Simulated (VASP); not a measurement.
A run of VASP 6.6.1:

File INCAR:

```
PREC     = Accurate       # precision mode
ENCUT    = 520            # plane-wave cutoff, eV
EDIFF    = 1E-7           # SCF threshold, eV
ISMEAR   = 0              # smearing method
SIGMA    = 0.15           # smearing width, eV
LREAL    = F              # projectors in reciprocal space
LASPH    = T              # aspherical terms in the spheres
NELM     = 80             # most SCF steps
ALGO     = Fast           # electronic algorithm
ISIF     = 2              # what is computed and relaxed
LWAVE    = F              # write WAVECAR
LCHARG   = T              # write CHGCAR
GGA      = PS             # functional
LELF     = T              # ELF
LVHAR    = T            
NBANDS   = 19             # bands
```

File KPOINTS:

```
Automatic mesh
0
Gamma
  24 24 14
```

POSCAR

```
Ti
1.0
    2.9821802618      0.0000000000      0.0000000000
   -1.4910901309      2.5826438654      0.0000000000
    0.0000000000      0.0000000000      4.3427511167
Ti
2
Direct
    0.3333333333      0.6666666667      0.2500000000
    0.6666666667      0.3333333333      0.7500000000
```

Potentials or basis: VASP PAW PBE potentials, release 64 (Ti_sv).

The run is started by

```sh
$ cat potpaw_PBE.64/Ti_sv/POTCAR > POTCAR
$ mpirun -np 1 vasp_std > vasp.out
```

Hardware: 1 thread of Intel(R) Xeon(R) Platinum 8375C CPU @ 2.90GHz (Ice Lake) (shared host).

Task: How long does it take, and how much memory?

Result: It took 11 min on 1 thread of Intel(R) Xeon(R) Platinum 8375C CPU @ 2.90GHz (Ice Lake) (shared host), peak memory 0.36 GiB. Counts: scf iterations 52, k points 488.
